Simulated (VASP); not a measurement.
Input of a VASP 6.6.1 run:

Contents of INCAR:

```
PREC = Accurate
ENCUT = 500
EDIFF = 1E-7
ISMEAR = 0
SIGMA = 0.15
LREAL = F
LASPH = T
NELM = 120
ALGO = Normal
ISIF = 3
LWAVE = F
LCHARG = F
GGA = PE
IBRION = 2
NSW = 36
EDIFFG = -0.08
GGA_COMPAT = F
NELMIN = 4
```

File KPOINTS:

```
regular mesh
0
Gamma
  2 2 3
```

The input POSCAR:

```
Ga2SeS3
1.0
    4.6433370700     -3.6883159600      0.0000000000
    4.6433370700      3.6883159600      0.0000000000
   -0.1765969700      0.0000000000      4.0591681500
Ga Se S
2 1 3
Direct
    0.5000000000      0.5000000000      0.0000000000
    0.0000000000      0.0000000000      0.5000000000
    0.5000000000      0.5000000000      0.5000000000
    0.0000000000      0.5000000000      0.0000000000
    0.5000000000      0.0000000000      0.0000000000
    0.0000000000      0.0000000000      0.0000000000
```

Potentials or basis: VASP PAW PBE potentials, release 64 (Ga_d, Se, S).

Run with:

```console
$ cat potpaw_PBE.64/Ga_d/POTCAR potpaw_PBE.64/Se/POTCAR potpaw_PBE.64/S/POTCAR > POTCAR
$ mpirun -np 1 vasp_std > vasp.out
```

**Question.** What does it give for the space group after relaxing (to 0.1 Å)?

**Answer.** C2/m (No. 12).

**Question.** What does it give for the relaxed volume?

**Answer.** 21.19 Å³/atom.

**Question.** Predict the relaxed cell.

**Answer.** a = 4.961 Å, b = 4.961 Å, c = 5.180 Å, α = 92.85°, β = 92.85°, γ = 90.54°.

**Question.** What does it give for the band gap on the k mesh?

**Answer.** Zero (bands 25 and 26 overlap by 0.76 eV).

Final structure:
```
Ga Se S
1.0
     3.48946   -3.52428   -0.10304
     3.48946    3.52428   -0.10304
    -0.21396    0.00000    5.17593
Ga Se S
2 1 3
Cartesian
  3.4895 0.0000 -0.1030
  -0.1070 0.0000 2.5880
  3.3825 0.0000 2.4849
  1.7447 1.7621 -0.0515
  1.7447 -1.7621 -0.0515
  0.0000 0.0000 0.0000
```

Caveat: the k points lie up to 0.63 Å⁻¹ apart in the final cell, too coarse for converged energies and pressures of a metal; a cell axis changed by over 15 % at a fixed basis, so the end point is rough.

Time and hardware: the PBE cell relaxation behind this (6 atoms in its input) took 8.9 min on one MPI rank of Intel Xeon 8481C. The host was shared, so the time is rough.
